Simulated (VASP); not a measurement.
Write the native input for VASP 6.6.1 that does the following.

```yaml
Task: single point
Functional: PBE
Potentials_or_basis: VASP PAW PBE potentials, release 64 (Al, N)
Cutoff: 520 eV
k_mesh: 4 × 4 × 4
Occupations: gaussian, width 0.1 eV
Spin: collinear spin, ferromagnetic start
Starting_moments: "[0.0, 0.0, 0.0, 0.0, 1.0, 1.0, 1.0, 1.0] μB"
Dipole_correction: no
Further_INCAR_settings: ALGO = Normal; EDIFF = 1e-06; NBANDS = 30
```

The structure of AlN lies in POSCAR:

```
AlN
1.0
   -2.8843183850      2.8843183850      2.4842419478
    2.8843183850     -2.8843183850      2.4842419478
    2.8843183850      2.8843183850     -2.4842419478
Al N
4 4
Direct
    0.4938329137      0.4938329137      0.4062623730
    0.0875705407      0.0875705407      0.5937376270
    0.5061670863      0.9124294593      0.0000000000
    0.9124294593      0.5061670863      0.0000000000
    0.0000000000      0.3063521491      0.3063521491
    0.0000000000      0.6936478509      0.6936478509
    0.3063521491      0.0000000000      0.3063521491
    0.6936478509      0.0000000000      0.6936478509
```

The cell was generated, and may not be a known phase.

The input as run:

INCAR

```
SYSTEM = AlN
ALGO = Normal ; EDIFF = 1E-6
ENCUT = 520 ; GGA = PE
ISIF = 2 ; ISMEAR = 0
ISPIN = 2 ; LASPH = .TRUE.
LCHARG = .FALSE. ; LORBIT = 11
LREAL = .FALSE. ; LWAVE = .FALSE.
MAGMOM = 0 0 0 0 1 1 1 1 ; NBANDS = 30
NELM = 150 ; PREC = Accurate
SIGMA = 0.1
```

KPOINTS

```
k-points
0
G
  4 4 4
  0 0 0
```

Potentials or basis: VASP PAW PBE potentials, release 64 (Al, N).

Command:

```bash
$ cat potpaw_PBE.64/Al/POTCAR potpaw_PBE.64/N/POTCAR > POTCAR
$ mpirun -np 1 vasp_std > vasp.out
```

Results of the run:

```json
{"Pressure": "0.2 GPa", "Largest force": "0.025 eV/Å", "Net moment": "0.45 μB per cell", "Site moments": "Al +0.00; N +0.08 μB", "Valence electrons inside the program's atomic spheres": "Al 0.74; N 3.72"}
```

Caveat: the k points lie up to 0.42 Å⁻¹ apart; a moment this small can come from the mesh or the smearing.

It took 56 s on 1 thread of Intel(R) Xeon(R) Platinum 8259CL CPU @ 2.50GHz (Skylake/Cascade Lake), with other jobs on the host, peak memory 0.25 GiB.
